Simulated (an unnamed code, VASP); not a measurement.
# Ag in VASP and in the unnamed code

```
CELL_PARAMETERS angstrom
0.00000 2.89936 2.89936
2.89936 0.00000 2.89936
2.89936 2.89936 0.00000
ATOMIC_POSITIONS crystal
Ag 0.50000 0.50000 0.50000
Ag 0.75000 0.75000 0.75000
Ag 0.25000 0.25000 0.25000
```

Alike in both runs: task relaxation of cell and atoms; functional PBE; k mesh 6 × 6 × 6; occupations gaussian, width 0.1 eV; no spin polarisation.

```csv
,VASP,unnamed code
version,VASP 6.6.1,unnamed code
potentials or method,"VASP PAW PBE potentials, release 64 (Ag), cutoff 600 eV","scalar-relativistic, plane waves, PAW"
valence electrons in the cell,33,57
```

The unnamed code gave:

```
gap on the k mesh at the Fermi level, each at its own relaxed structure (eV) : none
relaxed volume (Å³/atom)                                                     : 21.68
relaxed cell length with the largest relative difference (Å)                 : 4.514
```

Task: Which values does VASP return?

Result: gap on the k mesh at the Fermi level, each at its own relaxed structure (eV): none; relaxed volume (Å³/atom): 21.72; relaxed cell length with the largest relative difference (Å): 4.517.

A gap of «none» marks a metal or a gap that the smearing closes. VASP's potentials hold 33 valence electrons a cell and the unnamed code's 57, so a difference there can come from the potentials and not from the codes.

Noted on VASP's run: the volume moved by over 15 %.

How long it took:

|  | VASP | unnamed code |
| --- | --- | --- |
| wall time | not given | 13 s |
| run on | 1 core | 1 thread |
| processor | Intel Xeon 6975P-C (Granite Rapids) | Arm Neoverse V1 |
| launch command | `mpirun -np 1 vasp_std > vasp.out` | `dft run input.yaml --threads 1 --pin off --max-ram 2048MiB --backend cpu --events-out ev --progress --plain --runs-dir out` |

Each time is that of a single run on a shared host, so it is rough. The unnamed code's time covers its whole relaxation, of 8 steps. The unnamed code was a development build. These times show the scale of the cost.
